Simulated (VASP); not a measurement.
Crystal: CdSe.

```xyz
2
Lattice="3.7072 0.0000 0.0000 0.0000 3.7072 0.0000 0.0000 0.0000 4.1227" Properties=species:S:1:pos:R:3 pbc="T T T"
Cd    0.0000    0.0000    0.0000
Se    0.0000    0.0000    2.0614
```

The cell was generated, and may not be a known phase.

* Program: VASP 6.6.1
* Task: relaxation of cell and atoms
* Functional: PBE
* Potentials or basis: VASP PAW PBE potentials, release 64 (Cd, Se)
* Cutoff: 600 eV
* k mesh: 6 × 6 × 4
* Occupations: gaussian, width 0.1 eV
* Spin: no spin polarisation

At the start: pressure 36.7 GPa; volume 28.33 Å³/atom.

Question: Where does the relaxation end?

Answer: Over 11 steps the energy falls by 1387.4 meV/atom and the volume is 37.44 Å³/atom (+32.1 %); space group P4/mmm (No. 123, to 0.1 Å) before and after.

The path:
```tsv
step	energy change (eV)	largest force (eV/Å)	pressure (GPa)	volume (Å³)
1	0.0000	0.0000	36.72	56.66
2	-0.4945	0.0000	-8.27	113.88
3	-2.5558	0.0000	-3.98	78.87
4	-2.6435	0.0000	-3.21	76.66
5	-2.7493	0.0000	1.91	69.16
6	-2.7629	0.0000	-0.79	72.08
7	-2.7712	0.0000	0.04	71.06
8	-2.7714	0.0000	0.31	70.77
9	-2.7722	0.0000	0.30	71.17
10	-2.7738	0.0000	0.21	72.40
11	-2.7748	0.0000	0.05	74.87
```

Final structure:
```
Cd Se
1.0
     3.85657    0.00000    0.00000
     0.00000    3.85657    0.00000
     0.00000    0.00000    5.03410
Cd Se
1 1
Cartesian
  0.0000 0.0000 0.0000
  0.0000 3.8566 2.5171
```

Caveat: the k points lie up to 0.31 Å⁻¹ apart in the final cell, too coarse for converged energies and pressures of a metal; the volume moved by over 15 % at a fixed basis, so the end points are rough.

Timing: the PBE cell relaxation behind this (2 atoms in its input) took 78 s on one MPI rank of Intel Xeon 6975P-C (Granite Rapids). Launch command: `mpirun -np 1 vasp_std > vasp.out`. The host was shared with other jobs.
